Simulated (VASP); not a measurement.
# Ta2N (R-3m) in VASP: single point with PBE

Aim: the single point of Ta2N with PBE.

All numbers are computed with VASP 6.6.1; they aren't measurements. Logs are shortened: lines on timing, memory, paths and dates and some standing lists are left out, and cuts for length are marked.

**1. The cell of the first run**

Symmetry: R-3m, No. 166, trigonal system. The conventional cell has a = 3.013 Å, b = 3.013 Å, c = 15.461 Å, α = 90.00°, β = 90.00°, γ = 120.00°. Within 3.2 Å of Ta (site symmetry 3m) lie 3 N at 2.20 Å and 12 Ta at 3.01 to 3.20 Å. Within 3.1 Å of N (site symmetry -3m) lie 6 Ta at 2.20 Å and 6 N at 3.01 Å.

**2. Single point, PBE**

Contents of INCAR:

```
ALGO = Normal
EDIFF = 1E-6
ENCUT = 520
GGA = PE
ISIF = 2
ISMEAR = 0
LASPH = T
LCHARG = F
LREAL = F
LWAVE = F
NBANDS = 20
NELM = 100
PREC = Accurate
SIGMA = 0.1
```

Contents of KPOINTS:

```
k-points
0
Gamma
  18 18 18
```

Contents of POSCAR:

```
Ta2N
1.0
    1.5067006438      0.8698940223      5.1537139521
   -1.5067006438      0.8698940223      5.1537139521
    0.0000000000     -1.7397880445      5.1537139521
Ta N
2 1
Direct
    0.2466621282      0.2466621282      0.2466621282
    0.7533378718      0.7533378718      0.7533378718
    0.0000000000      0.0000000000      0.0000000000
```

Potentials or basis: VASP PAW PBE potentials, release 64 (Ta_pv, N).

Run with:

```
cat potpaw_PBE.64/Ta_pv/POTCAR potpaw_PBE.64/N/POTCAR > POTCAR
mpirun -np 1 vasp_std > vasp.out
```

OUTCAR:

```text
EDIFF = 1E-6
   ENCUT = 520
   GGA = PE
   ISIF = 2
   ISMEAR = 0
   LASPH = T
   LREAL = F
   NELM = 100
   PREC = Accurate

 ion  position               nearest neighbor table
   1  0.247  0.247  0.247-   3 2.20   3 2.20   3 2.20   2 3.02   2 3.02   2 3.02   2 3.20   2 3.20
                             2 3.20
   2  0.753  0.753  0.753-   3 2.20   3 2.20   3 2.20   1 3.02   1 3.02   1 3.02   1 3.20   1 3.20
                             1 3.20
   3  0.000  0.000  0.000-   2 2.20   1 2.20   2 2.20   2 2.20   1 2.20   1 2.20

  LATTYP: Found a trigonal (rhomboedric) cell.
 ALAT       =     5.4394512536
 COS(alpha) =     0.8465475718

  Lattice vectors:

 A1 = (   1.5067006438,   0.8698940223,   5.1537139521)
 A2 = (  -1.5067006438,   0.8698940223,   5.1537139521)
 A3 = (   0.0000000000,  -1.7397880445,   5.1537139521)

Analysis of symmetry for initial positions (statically):
=====================================================================
 Subroutine PRICEL returns:
 Original cell was already a primitive cell.

 Routine SETGRP: Setting up the symmetry group for a
 trigonal (rhombohedral) supercell.

 Subroutine GETGRP returns: Found 12 space group operations
 (whereof 12 operations were pure point group operations)
 out of a pool of 12 trial point group operations.

The static configuration has the point symmetry D_3d.

Analysis of symmetry for dynamics (positions and initial velocities):
=====================================================================
 Subroutine PRICEL returns:
 Original cell was already a primitive cell.

 Routine SETGRP: Setting up the symmetry group for a
 trigonal (rhombohedral) supercell.

 Subroutine GETGRP returns: Found 12 space group operations
 (whereof 12 operations were pure point group operations)
 out of a pool of 12 trial point group operations.

The dynamic configuration has the point symmetry D_3d.

 Subroutine INISYM returns: Found 12 space group operations
 (whereof 12 operations are pure point group operations),
 and found     1 'primitive' translations

----------------------------------------------------------------------------------------

                                     Primitive cell

  volume of cell :      40.5289

[... 72 lines left out ...]
   k-points           NKPTS =    580   k-points in BZ     NKDIM =    580   number of bands    NBANDS=     20
   number of dos      NEDOS =    301   number of ions     NIONS =      3
   total plane-waves  NPLWV =  64000
   dimension x,y,z NGX =    40 NGY =   40 NGZ =   40
   dimension x,y,z NGXF=    80 NGYF=   80 NGZF=   80
   ions per type =               2   1
   NGX,Y,Z   is equivalent  to a cutoff of  12.23, 12.23, 12.23 a.u.
   NGXF,Y,Z  is equivalent  to a cutoff of  24.45, 24.45, 24.45 a.u.
 SYSTEM =  unknown system
   PREC   = accura    normal or accurate (medium, high low for compatibility)
   ISTART =      0    job   : 0-new  1-cont  2-samecut
   ICHARG =      2    charge: 1-file 2-atom 10-const
   ISPIN  =      1    spin polarized calculation?
   LNONCOLLINEAR =      F non collinear calculations
   LSORBIT =      F    spin-orbit coupling
   LASPH  =      T    aspherical Exc in radial PAW
   ENCUT  =  520.0 eV  38.22 Ry    6.18 a.u.  10.11 10.11 10.11*2*pi/ulx,y,z
   NELM   =    100;   NELMIN=  2; NELMDL= -5     # of ELM steps
   EDIFF  = 0.1E-05   stopping-criterion for ELM
   LREAL  =      F    real-space projection
[... 7 lines left out ...]
   TEBEG  =    0.0;   TEEND  =   0.0 temperature during run
   PSTRESS=    0.0 pullay stress
   NELECT =      27.0000    total number of electrons
   NUPDOWN=      -1.0000    fix difference up-down
   EMIN   =  10.00;   EMAX   =-10.00  energy-range for DOS
   EFERMI =   0.00;   METHOD = LEGACY
   ISMEAR =     0;   SIGMA  =   0.10  broadening in eV -4-tet -1-fermi 0-gaus
   EFERMI_NEDOS =   21; number of points for ismear=-14 and -15
   IALGO  =     38    algorithm
   IMIX   =      4    mixing-type and parameters
     AMIX     =   0.40;   BMIX     =  1.00
     AMIX_MAG =   1.60;   BMIX_MAG =  1.00
  volume/ion in A,a.u.               =      13.51        91.17
  Fermi-wavevector in a.u.,A,eV,Ry     =   1.429797  2.701925 27.814665  2.044320
  Thomas-Fermi vector in A             =   2.549712
   LORBIT       =      0    0 simple, 1 ext, 2 COOP (PROOUT), +10 PAW based schemes
   GGA     = PE    functional components
   LHFCALC =     F    Hartree Fock is set to
   AEXX    =    0.0000 exact exchange contribution
   IVDW    =     0    specifies the selected vdW correction
   LEPSILON=     F    determine dielectric tensor
   LRPA    =     F    only Hartree local field effects (RPA)
 non-spin polarized calculation
 Gauss-broadening in eV      SIGMA  =   0.10
  energy-cutoff  :      520.00
  volume of cell :       40.53
 maximum number of plane-waves:      1118
   NGX = 21   NGY = 21   NGZ = 21

 number of electron      27.0000001 magnetization

 Free energy of the ion-electron system (eV)
  ---------------------------------------------------
  ext. energy  EPLUGINS =         0.00000000
  ---------------------------------------------------
  free energy    TOTEN  =       -34.16394318 eV

  energy without entropy =      -34.15467568  energy(sigma->0) =      -34.15930943

 E-fermi :   7.0637     XC(G=0): -12.8981

 val. band max:        7.0636310743   @ k =  -0.1667   0.4444   0.1667
 cond. band min:       7.0638019171   @ k =  -0.2222   0.1667   0.1667
 fundamental gap:      0.0001708427
 Fermi energy:         7.0637365160

 k-point     1 :       0.0000    0.0000    0.0000
  band No.  band energies     occupation
      1     -28.1003      2.00000
      2     -27.3393      2.00000
      3     -27.3393      2.00000
      4     -27.2857      2.00000
      5     -27.2577      2.00000
      6     -27.2577      2.00000
[... 541 lines left out ...]
     19      11.1860      0.00000
     20      11.9932      0.00000

 [... further k-points ...]
[... 5 lines left out ...]
  --------------------------------------------------------------------------------------
  -------------------------------------------------------------------------------------
  Total        0.1076353      0.1076353      0.1128525      0.0000000      0.0000000      0.0000000
  in kB        4.2550098      4.2550098      4.4612523      0.0000000      0.0000000      0.0000000
  external PRESSURE =       4.3237573 kB  Pullay stress =       0.0000000 kB

 VOLUME and BASIS-vectors are now :
 -----------------------------------------------------------------------------
  energy-cutoff  :      520.00
  volume of cell :       40.53
      direct lattice vectors                 reciprocal lattice vectors
     1.506700644  0.869894022  5.153713952     0.331850923  0.191594220  0.064678276
    -1.506700644  0.869894022  5.153713952    -0.331850923  0.191594220  0.064678276
     0.000000000 -1.739788045  5.153713952     0.000000000 -0.383188440  0.064678276

 POSITION                                       TOTAL-FORCE (eV/Angst)
 -----------------------------------------------------------------------------------
      0.00000      0.00000      3.81368         0.000000     -0.000000     -0.047092
      0.00000      0.00000     11.64746         0.000000      0.000000      0.047092
      0.00000      0.00000      0.00000         0.000000      0.000000      0.000000
 -----------------------------------------------------------------------------------
    total drift:                                0.000000     -0.000000      0.000000

  FREE ENERGIE OF THE ION-ELECTRON SYSTEM (eV)
  ---------------------------------------------------
  free  energy   TOTEN  =       -34.1639431823 eV

  energy  without entropy=      -34.1546756751  energy(sigma->0) =      -34.15930943
```

OSZICAR:

```text
N       E                     dE             d eps       ncg     rms          rms(c)
DAV:   1     0.212567149444E+03    0.21257E+03   -0.15015E+04 23216   0.139E+03
DAV:   2    -0.278839533507E+02   -0.24045E+03   -0.23429E+03 26192   0.397E+02
DAV:   3    -0.374006547485E+02   -0.95167E+01   -0.93442E+01 28868   0.710E+01
DAV:   4    -0.375319384411E+02   -0.13128E+00   -0.13054E+00 29488   0.796E+00
DAV:   5    -0.375331453162E+02   -0.12069E-02   -0.12062E-02 28816   0.643E-01    0.261E+01
DAV:   6    -0.345457469759E+02    0.29874E+01   -0.16307E+01 30304   0.251E+01    0.121E+01
DAV:   7    -0.342225949520E+02    0.32315E+00   -0.18876E+00 27196   0.869E+00    0.650E+00
DAV:   8    -0.341684027981E+02    0.54192E-01   -0.29853E-01 26444   0.414E+00    0.464E-01
DAV:   9    -0.341643652103E+02    0.40376E-02   -0.31585E-02 29236   0.111E+00    0.256E-01
DAV:  10    -0.341640925677E+02    0.27264E-03   -0.57851E-03 28888   0.564E-01    0.839E-02
DAV:  11    -0.341639821409E+02    0.11043E-03   -0.16392E-03 27268   0.234E-01    0.449E-02
DAV:  12    -0.341639438699E+02    0.38271E-04   -0.27188E-04 26976   0.100E-01    0.793E-03
DAV:  13    -0.341639438245E+02    0.45394E-07   -0.13499E-05 26500   0.273E-02    0.432E-03
DAV:  14    -0.341639431823E+02    0.64223E-06   -0.24004E-06 22636   0.999E-03
   1 F= -.34163943E+02 E0= -.34159309E+02  d E =-.926751E-02
```

stdout:

```text
POSCAR found type information on POSCAR TaN
 POSCAR found :  2 types and       3 ions
 scaLAPACK will be used
 LDA part: xc-table for (Slater+PW92), standard interpolation
 POSCAR, INCAR and KPOINTS ok, starting setup
 FFT: planning ... GRIDC
 FFT: planning ... GRID_SOFT
 FFT: planning ... GRID
 WAVECAR not read
 entering main loop
```

Run time: 32 min. Hardware: 1 thread of AMD EPYC 7R13, shared host; peak memory 0.55 GiB.

What came out:

```yaml
Free_energy: -34.1639 eV
Pressure: 0.4 GPa
Largest_force: 0.047 eV/Å
Band_gap_on_the_k_mesh: zero (an odd number of electrons rules out a gap without spin polarisation)
```

Forces in eV/Å, atoms in the order of the input:
```
Ta   0.000  0.000 -0.047
Ta   0.000  0.000  0.047
N    0.000  0.000  0.000
```

Caveat: spin-orbit coupling is left out, which moves the levels of the heavy elements.
